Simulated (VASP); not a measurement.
# BeS (F-43m) in VASP: notebook

BeS is run at these levels: PBE; tasks: single point.

Everything below comes from runs of VASP 6.6.1. Logs are shortened: lines on timing, memory, paths and dates and some standing lists are left out, and cuts for length are marked.

## Step 1: The cell of the first run

The structure is cubic, space group F-43m (No. 216). The conventional cell has a = 4.869 Å, b = 4.869 Å, c = 4.869 Å, α = 90.00°, β = 90.00°, γ = 90.00°. Be (site symmetry -43m) has 4 S at 2.11 Å within 2.8 Å. Within 2.8 Å of S (site symmetry -43m) lie 4 Be at 2.11 Å.

## Step 2: Single point, PBE

INCAR

```
SYSTEM = BeS
ALGO = Normal ; EDIFF = 1E-6
ENCUT = 600 ; GGA = PE
GGA_COMPAT = .FALSE. ; ISIF = 2
ISMEAR = 0 ; LASPH = .TRUE.
LCHARG = .TRUE. ; LELF = .TRUE.
LREAL = .FALSE. ; LVHAR = .TRUE.
LWAVE = .FALSE. ; NBANDS = 11
NELM = 120 ; PREC = Accurate
SIGMA = 0.01
```

KPOINTS

```
k-points
0
G
  12 12 12
  0 0 0
```

POSCAR

```
BeS
1.0
    0.0000000000      2.4343062304      2.4343062304
    2.4343062304      0.0000000000      2.4343062304
    2.4343062304      2.4343062304      0.0000000000
Be S
1 1
Direct
    0.0000000000      0.0000000000      0.0000000000
    0.2500000000      0.2500000000      0.2500000000
```

Potentials or basis: VASP PAW PBE potentials, release 64 (Be, S).

Launch:

```sh
$ cat potpaw_PBE.64/Be/POTCAR potpaw_PBE.64/S/POTCAR > POTCAR
$ mpirun -np 1 vasp_std > vasp.out
```

OUTCAR:

```text
SYSTEM = BeS
   EDIFF = 1E-6
   ENCUT = 600
   GGA = PE
   ISIF = 2
   ISMEAR = 0
   LASPH = .TRUE.
   LREAL = .FALSE.
   NELM = 120
   PREC = Accurate

 ion  position               nearest neighbor table
   1  0.000  0.000  0.000-   2 2.11   2 2.11   2 2.11   2 2.11
   2  0.250  0.250  0.250-   1 2.11   1 2.11   1 2.11   1 2.11

  LATTYP: Found a face centered cubic cell.
 ALAT       =     4.8686124608

  Lattice vectors:

 A1 = (   0.0000000000,   2.4343062304,   2.4343062304)
 A2 = (   2.4343062304,   0.0000000000,   2.4343062304)
 A3 = (   2.4343062304,   2.4343062304,   0.0000000000)

Analysis of symmetry for initial positions (statically):
=====================================================================
 Subroutine PRICEL returns:
 Original cell was already a primitive cell.

 Routine SETGRP: Setting up the symmetry group for a
 face centered cubic supercell.

 Subroutine GETGRP returns: Found 24 space group operations
 (whereof 24 operations were pure point group operations)
 out of a pool of 48 trial point group operations.

The static configuration has the point symmetry T_d .

Analysis of symmetry for dynamics (positions and initial velocities):
=====================================================================
 Subroutine PRICEL returns:
 Original cell was already a primitive cell.

 Routine SETGRP: Setting up the symmetry group for a
 face centered cubic supercell.

 Subroutine GETGRP returns: Found 24 space group operations
 (whereof 24 operations were pure point group operations)
 out of a pool of 48 trial point group operations.

The dynamic configuration has the point symmetry T_d .

 Subroutine INISYM returns: Found 24 space group operations
 (whereof 24 operations are pure point group operations),
 and found     1 'primitive' translations

----------------------------------------------------------------------------------------

                                     Primitive cell

  volume of cell :      28.8507

  direct lattice vectors                    reciprocal lattice vectors
     0.000000000  2.434306230  2.434306230    -0.205397330  0.205397330  0.205397330
     2.434306230  0.000000000  2.434306230     0.205397330 -0.205397330  0.205397330
     2.434306230  2.434306230  0.000000000     0.205397330  0.205397330 -0.205397330

  length of vectors
     3.442628886  3.442628886  3.442628886     0.355758611  0.355758611  0.355758611

  position of ions in fractional coordinates (direct lattice)
     0.000000000  0.000000000  0.000000000
     0.250000000  0.250000000  0.250000000

  ion indices of the primitive-cell ions
   primitive index   ion index
                 1           1
                 2           2

----------------------------------------------------------------------------------------

 KPOINTS: k-points

Automatic generation of k-mesh.
 Grid dimensions read from file:
 generate k-points for:   12   12   12

 Generating k-lattice:

  Cartesian coordinates                     Fractional coordinates (reciprocal lattice)
    -0.017116444  0.017116444  0.017116444     0.083333333  0.000000000  0.000000000
     0.017116444 -0.017116444  0.017116444     0.000000000  0.083333333  0.000000000
     0.017116444  0.017116444 -0.017116444     0.000000000  0.000000000  0.083333333

  Length of vectors
     0.029646551  0.029646551  0.029646551

  Shift w.r.t. Gamma in fractional coordinates (k-lattice)
     0.000000000  0.000000000  0.000000000

 Subroutine IBZKPT returns following result:
 ===========================================

 Found     72 irreducible k-points:

 Following reciprocal coordinates:
            Coordinates               Weight
  0.000000  0.000000  0.000000      1.000000
  0.083333  0.000000  0.000000      8.000000
  0.166667  0.000000  0.000000      8.000000
  0.250000  0.000000  0.000000      8.000000
  0.333333  0.000000  0.000000      8.000000
  0.416667  0.000000  0.000000      8.000000
[... 16 lines left out ...]
  0.500000  0.166667  0.000000     24.000000
 -0.416667  0.166667  0.000000     24.000000
 [... further k-points ...]
   k-points           NKPTS =     72   k-points in BZ     NKDIM =     72   number of bands    NBANDS=     11
   number of dos      NEDOS =    301   number of ions     NIONS =      2
   total plane-waves  NPLWV =  21952
   dimension x,y,z NGX =    28 NGY =   28 NGZ =   28
   dimension x,y,z NGXF=    56 NGYF=   56 NGZF=   56
   ions per type =               1   1
   NGX,Y,Z   is equivalent  to a cutoff of  13.52, 13.52, 13.52 a.u.
   NGXF,Y,Z  is equivalent  to a cutoff of  27.04, 27.04, 27.04 a.u.
 SYSTEM =  BeS
   PREC   = accura    normal or accurate (medium, high low for compatibility)
   ISTART =      0    job   : 0-new  1-cont  2-samecut
   ICHARG =      2    charge: 1-file 2-atom 10-const
   ISPIN  =      1    spin polarized calculation?
   LNONCOLLINEAR =      F non collinear calculations
   LSORBIT =      F    spin-orbit coupling
   LASPH  =      T    aspherical Exc in radial PAW
   ENCUT  =  600.0 eV  44.10 Ry    6.64 a.u.   6.88  6.88  6.88*2*pi/ulx,y,z
   NELM   =    120;   NELMIN=  2; NELMDL= -5     # of ELM steps
   EDIFF  = 0.1E-05   stopping-criterion for ELM
   LREAL  =      F    real-space projection
   EDIFFG = 0.1E-04   stopping-criterion for IOM
   NSW    =      0    number of steps for IOM
   IBRION =     -1    ionic relax: 0-MD 1-quasi-New 2-CG
   NFREE  =      0    steps in history (QN), initial steepest desc. (CG)
   ISIF   =      2    stress and relaxation
   ISYM   =      2    0-nonsym 1-usesym 2-fastsym
   POTIM  = 0.5000    time-step for ionic-motion
   TEBEG  =    0.0;   TEEND  =   0.0 temperature during run
   PSTRESS=    0.0 pullay stress
   NELECT =       8.0000    total number of electrons
   NUPDOWN=      -1.0000    fix difference up-down
   EMIN   =  10.00;   EMAX   =-10.00  energy-range for DOS
   EFERMI =   0.00;   METHOD = LEGACY
   ISMEAR =     0;   SIGMA  =   0.01  broadening in eV -4-tet -1-fermi 0-gaus
   EFERMI_NEDOS =   21; number of points for ismear=-14 and -15
   IALGO  =     38    algorithm
   IMIX   =      4    mixing-type and parameters
     AMIX     =   0.40;   BMIX     =  1.00
     AMIX_MAG =   1.60;   BMIX_MAG =  1.00
  volume/ion in A,a.u.               =      14.43        97.35
  Fermi-wavevector in a.u.,A,eV,Ry     =   1.067545  2.017368 15.505918  1.139653
  Thomas-Fermi vector in A             =   2.203165
   LORBIT       =      0    0 simple, 1 ext, 2 COOP (PROOUT), +10 PAW based schemes
   GGA     = PE    functional components
   LHFCALC =     F    Hartree Fock is set to
   AEXX    =    0.0000 exact exchange contribution
   IVDW    =     0    specifies the selected vdW correction
   LEPSILON=     F    determine dielectric tensor
   LRPA    =     F    only Hartree local field effects (RPA)
 non-spin polarized calculation
 Gauss-broadening in eV      SIGMA  =   0.01
  energy-cutoff  :      600.00
  volume of cell :       28.85
 maximum number of plane-waves:       982
   NGX = 13   NGY = 13   NGZ = 13

 number of electron       7.9999999 magnetization

 Free energy of the ion-electron system (eV)
  ---------------------------------------------------
  ext. energy  EPLUGINS =         0.00000000
  ---------------------------------------------------
  free energy    TOTEN  =       -10.01352263 eV

  energy without entropy =      -10.01352263  energy(sigma->0) =      -10.01352263

 E-fermi :   4.1956     XC(G=0):  -9.6833

 val. band max:        4.0562139091   @ k =   0.0000   0.0000   0.0000
 cond. band min:       7.1927559673   @ k =   0.5000   0.5000   0.0000
 fundamental gap:      3.1365420582
 Fermi energy:         4.1955975218

 k-point     1 :       0.0000    0.0000    0.0000
  band No.  band energies     occupation
      1      -9.5595      2.00000
      2       4.0562      2.00000
      3       4.0562      2.00000
      4       4.0562      2.00000
      5       9.7306      0.00000
      6       9.7306      0.00000
      7       9.7306      0.00000
      8       9.8454      0.00000
      9      16.8473      0.00000
     10      16.8473      0.00000
     11      18.8401      0.00000

 k-point     2 :       0.0833    0.0000    0.0000
  band No.  band energies     occupation
      1      -9.4811      2.00000
      2       3.4665      2.00000
      3       3.9636      2.00000
      4       3.9636      2.00000
      5       9.6554      0.00000
      6       9.8992      0.00000
      7       9.8992      0.00000
      8      10.5186      0.00000
      9      16.4633      0.00000
     10      16.4633      0.00000
     11      18.8003      0.00000

 k-point     3 :       0.1667    0.0000    0.0000
  band No.  band energies     occupation
      1      -9.2537      2.00000
      2       2.1880      2.00000
      3       3.7359      2.00000
      4       3.7359      2.00000
      5       9.6185      0.00000
      6      10.2883      0.00000
      7      10.2883      0.00000
      8      11.8416      0.00000
      9      15.9366      0.00000
     10      15.9366      0.00000
     11      18.5650      0.00000

 k-point     4 :       0.2500    0.0000    0.0000
  band No.  band energies     occupation
      1      -8.9045      2.00000
      2       0.7895      2.00000
      3       3.4695      2.00000
      4       3.4695      2.00000
      5       9.5784      0.00000
      6      10.6217      0.00000
      7      10.6217      0.00000
      8      13.2428      0.00000
      9      15.9268      0.00000
     10      15.9268      0.00000
     11      18.2636      0.00000
[... 239 lines left out ...]
 k-point    22 :       0.4167    0.1667    0.0000
  band No.  band energies     occupation
      1      -8.1526      2.00000
      2      -0.5850      2.00000
      3       2.2648      2.00000
      4       2.4990      2.00000
      5       9.3404      0.00000
      6      11.5270      0.00000
      7      12.1239      0.00000
      8      12.5587      0.00000
      9      17.4720      0.00000
     10      18.9233      0.00000
     11      19.4013      0.00000

 k-point    23 :       0.5000    0.1667    0.0000
  band No.  band energies     occupation
      1      -7.8712      2.00000
      2      -1.2149      2.00000
      3       1.9456      2.00000
      4       2.5373      2.00000
      5       9.4545      0.00000
      6      11.4306      0.00000
      7      11.9028      0.00000
      8      13.8793      0.00000
      9      17.4451      0.00000
     10      18.9639      0.00000
     11      19.9799      0.00000

 k-point    24 :      -0.4167    0.1667    0.0000
  band No.  band energies     occupation
      1      -7.8277      2.00000
      2      -1.3049      2.00000
      3       1.7348      2.00000
      4       2.7052      2.00000
      5       9.6629      0.00000
      6      11.3732      0.00000
      7      11.6732      0.00000
      8      14.9285      0.00000
      9      16.8589      0.00000
     10      17.4121      0.00000
     11      20.5073      0.00000

 [... further k-points ...]
[... 5 lines left out ...]
  --------------------------------------------------------------------------------------
  -------------------------------------------------------------------------------------
  Total        0.0856238      0.0856238      0.0856238      0.0000000      0.0000000     -0.0000000
  in kB        4.7549868      4.7549868      4.7549868      0.0000000      0.0000000     -0.0000000
  external PRESSURE =       4.7549868 kB  Pullay stress =       0.0000000 kB

 VOLUME and BASIS-vectors are now :
 -----------------------------------------------------------------------------
  energy-cutoff  :      600.00
  volume of cell :       28.85
      direct lattice vectors                 reciprocal lattice vectors
     0.000000000  2.434306230  2.434306230    -0.205397330  0.205397330  0.205397330
     2.434306230  0.000000000  2.434306230     0.205397330 -0.205397330  0.205397330
     2.434306230  2.434306230  0.000000000     0.205397330  0.205397330 -0.205397330

 POSITION                                       TOTAL-FORCE (eV/Angst)
 -----------------------------------------------------------------------------------
      0.00000      0.00000      0.00000         0.000000     -0.000000     -0.000000
      1.21715      1.21715      1.21715        -0.000000      0.000000      0.000000
 -----------------------------------------------------------------------------------
    total drift:                               -0.000000     -0.000000      0.000000

  FREE ENERGIE OF THE ION-ELECTRON SYSTEM (eV)
  ---------------------------------------------------
  free  energy   TOTEN  =       -10.0135226262 eV

  energy  without entropy=      -10.0135226262  energy(sigma->0) =      -10.01352263
```

Wall time 22 s (1 thread of Intel Xeon Platinum 8375C at 2.90GHz (Ice Lake), shared host); peak memory 0.16 GiB.

What came out:

- Free energy: -10.0135 eV
- Pressure: 0.5 GPa
- Band gap on the k mesh: 3.14 eV, indirect (least direct gap 5.67 eV)

## Step 3: Single point, PBE

INCAR

```
SYSTEM = BeS
  ALGO = Normal
  EDIFF = 1E-6
  ENCUT = 600
  GGA = PE
  GGA_COMPAT = .False.
  ISIF = 2
  ISMEAR = 0
  LASPH = .True.
  LCHARG = .False.
  LREAL = .False.
  LWAVE = .False.
  NBANDS = 11
  NELM = 120
  PREC = Accurate
  SIGMA = 0.01
```

KPOINTS

```
k-points
0
Gamma
  14 14 14
  0 0 0
```

POSCAR is that of step 2.

Potentials or basis: VASP PAW PBE potentials, release 64 (Be, S).

Launch:

```sh
$ cat potpaw_PBE.64/Be/POTCAR potpaw_PBE.64/S/POTCAR > POTCAR
$ mpirun -np 1 vasp_std > vasp.out
```

OUTCAR:

```text
SYSTEM = BeS
   EDIFF = 1E-6
   ENCUT = 600
   GGA = PE
   ISIF = 2
   ISMEAR = 0
   LASPH = .True.
   LREAL = .False.
   NELM = 120
   PREC = Accurate

 ion  position               nearest neighbor table
   1  0.000  0.000  0.000-   2 2.11   2 2.11   2 2.11   2 2.11
   2  0.250  0.250  0.250-   1 2.11   1 2.11   1 2.11   1 2.11

  LATTYP: Found a face centered cubic cell.
 ALAT       =     4.8686124608

  Lattice vectors:

 A1 = (   0.0000000000,   2.4343062304,   2.4343062304)
 A2 = (   2.4343062304,   0.0000000000,   2.4343062304)
 A3 = (   2.4343062304,   2.4343062304,   0.0000000000)
[... 512 lines left out ...]
      7      11.7871      0.00000
      8      11.9336      0.00000
      9      15.3917      0.00000
     10      17.5180      0.00000
     11      19.6209      0.00000

 [... further k-points ...]
[... 5 lines left out ...]
  --------------------------------------------------------------------------------------
  -------------------------------------------------------------------------------------
  Total        0.0855802      0.0855802      0.0855802      0.0000000      0.0000000     -0.0000000
  in kB        4.7525695      4.7525695      4.7525695      0.0000000      0.0000000     -0.0000000
  external PRESSURE =       4.7525695 kB  Pullay stress =       0.0000000 kB

 VOLUME and BASIS-vectors are now :
 -----------------------------------------------------------------------------
  energy-cutoff  :      600.00
  volume of cell :       28.85
      direct lattice vectors                 reciprocal lattice vectors
     0.000000000  2.434306230  2.434306230    -0.205397330  0.205397330  0.205397330
     2.434306230  0.000000000  2.434306230     0.205397330 -0.205397330  0.205397330
     2.434306230  2.434306230  0.000000000     0.205397330  0.205397330 -0.205397330

 POSITION                                       TOTAL-FORCE (eV/Angst)
 -----------------------------------------------------------------------------------
      0.00000      0.00000      0.00000        -0.000000     -0.000000     -0.000000
      1.21715      1.21715      1.21715         0.000000      0.000000      0.000000
 -----------------------------------------------------------------------------------
    total drift:                               -0.000000     -0.000000      0.000000

  FREE ENERGIE OF THE ION-ELECTRON SYSTEM (eV)
  ---------------------------------------------------
  free  energy   TOTEN  =       -10.0135234848 eV

  energy  without entropy=      -10.0135234848  energy(sigma->0) =      -10.01352348
```

stdout:

```text
POSCAR found type information on POSCAR BeS
 POSCAR found :  2 types and       2 ions
 scaLAPACK will be used
 LDA part: xc-table for (Slater+PW92), standard interpolation
 POSCAR, INCAR and KPOINTS ok, starting setup
 FFT: planning ... GRIDC
 FFT: planning ... GRID_SOFT
 FFT: planning ... GRID
 WAVECAR not read
 entering main loop
```

Wall time 25 s (1 thread of Intel Xeon Platinum 8375C at 2.90GHz (Ice Lake), shared host); peak memory 0.17 GiB.

Results:

- Free energy: -10.0135 eV
- Pressure: 0.5 GPa
- Band gap on the k mesh: 3.14 eV, indirect (least direct gap 5.67 eV)

A k mesh can miss the band edges. As with any semilocal functional, this PBE gap is likely too small.

## Step 4: Single point, PBE

INCAR

```
SYSTEM = BeS
PREC = Accurate
ENCUT = 600
EDIFF = 1E-6
ISMEAR = 0
SIGMA = 0.01
LREAL = .False.
LASPH = .True.
NELM = 120
ALGO = Normal
ISIF = 2
LWAVE = .False.
LCHARG = .True.
GGA = PE
LELF = .True.
LVHAR = .True.
NBANDS = 11
GGA_COMPAT = .False.
```

KPOINTS

```
regular mesh
0
Gamma
  18 18 18
  0 0 0
```

POSCAR is that of step 3.

Launch:

```sh
$ cat potpaw_PBE.64/Be/POTCAR potpaw_PBE.64/S/POTCAR > POTCAR
$ mpirun -np 1 vasp_std > vasp.out
```

Run time: 50 s. Hardware: 1 thread of Intel Xeon Platinum 8375C at 2.90GHz (Ice Lake), shared host; peak memory 0.2 GiB.

The run converged. Its results:

| Property | Result |
| --- | --- |
| Free energy | -10.0135 eV |
| Pressure | 0.5 GPa |
| Band gap on the k mesh | 3.14 eV, indirect (least direct gap 5.64 eV) |

Levels at points of the mesh, in eV from the valence-band top:
| k point | band 1 | band 2 | band 3 | band 4 | band 5 | band 6 | band 7 | band 8 | band 9 |
| --- | --- | --- | --- | --- | --- | --- | --- | --- | --- |
| (0.00, 0.00, 0.00) | -13.62 | 0.00 | 0.00 | 0.00 | 5.67 | 5.67 | 5.67 | 5.79 | 12.79 |
| (0.50, 0.00, 0.00) | -12.04 | -5.71 | -1.02 | -1.02 | 5.44 | 6.57 | 6.57 | 11.15 | 14.89 |
| (0.50, 0.50, 0.00) | -11.50 | -4.96 | -2.60 | -2.60 | 3.14 | 4.93 | 12.69 | 12.69 | 15.41 |

A k mesh can miss the band edges. Expect the measured gap to be larger: semilocal functionals such as PBE lack the derivative discontinuity.

## Step 5: The runs side by side

| k mesh | gap on the mesh (eV) | pressure (GPa) |
| --- | --- | --- |
| 12 × 12 × 12 | 3.14 | 0.5 |
| 14 × 14 × 14 | 3.14 | 0.5 |
| 18 × 18 × 18 | 3.14 | 0.5 |

Alike in all rows: task single point; level PBE; potentials or basis VASP PAW PBE potentials, release 64 (Be, S); no spin polarisation; cell as given; cutoff (eV) 600; smearing gaussian 0.01 eV.

On the cell as given the gap runs from 3.14 eV (PBE) to 3.14 eV (PBE); the meshes differ, which moves gaps too.

Absolute energies hang on the potentials; compare differences alone.
